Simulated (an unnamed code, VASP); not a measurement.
## Be3ZnSe4: VASP beside the unnamed code

```
CELL_PARAMETERS angstrom
5.31996 0.00000 0.00000
0.00000 5.31996 0.00000
0.00000 0.00000 5.31996
ATOMIC_POSITIONS crystal
Be 0.50000 0.00000 0.00000
Be 0.00000 0.00000 0.50000
Be 0.00000 0.50000 0.00000
Zn 0.50000 0.50000 0.50000
Se 0.76277 0.23723 0.76277
Se 0.76277 0.76277 0.23723
Se 0.23723 0.23723 0.23723
Se 0.23723 0.76277 0.76277
```

Alike in both runs: task single point; functional PBE; k mesh 4 × 4 × 4; occupations gaussian, width 0.1 eV; no spin polarisation.

```csv
,VASP,unnamed code
version,VASP 6.6.1,unnamed code
potentials or method,"VASP PAW PBE potentials, release 64 (Be, Zn, Se)","scalar-relativistic, plane waves, PAW"
plane-wave cutoff (eV),520,420
valence electrons in the cell,42,82
```

|  | VASP | unnamed code | unnamed code less VASP |
| --- | --- | --- | --- |
| gap on the k mesh at the Fermi level (eV) | 2.75 | 2.75 | +0.008 |
| least direct gap on the mesh (eV) | 2.75 | 2.75 | +0.008 |
| pressure (GPa) | 0.2 | 0.0 | -0.20 |
| rms of the force components (eV/Å) | 0.007 | 0.002 | -0.0050 |

Atom by atom the forces differ by 0.005 eV/Å (rms over components). VASP's potentials hold 42 valence electrons a cell and the unnamed code's 82, so a difference there can come from the potentials and not from the codes.

Time and hardware:

|  | VASP | unnamed code |
| --- | --- | --- |
| wall time | not given | 3.3 s |
| run on | 1 core | 1 thread |
| processor | AMD EPYC 7R13 (Zen 3) | Intel Xeon 6975P-C (Granite Rapids) |
| launch command | `mpirun -np 1 vasp_std > vasp.out` | `dft run input.yaml --threads 1 --pin off --max-ram 2560MiB --backend cpu --events-out ev --progress --plain --runs-dir out` |

Each time is that of a single run on a host shared with other jobs, which can slow it. A time includes anything else that the run computed. The unnamed code was a development build.
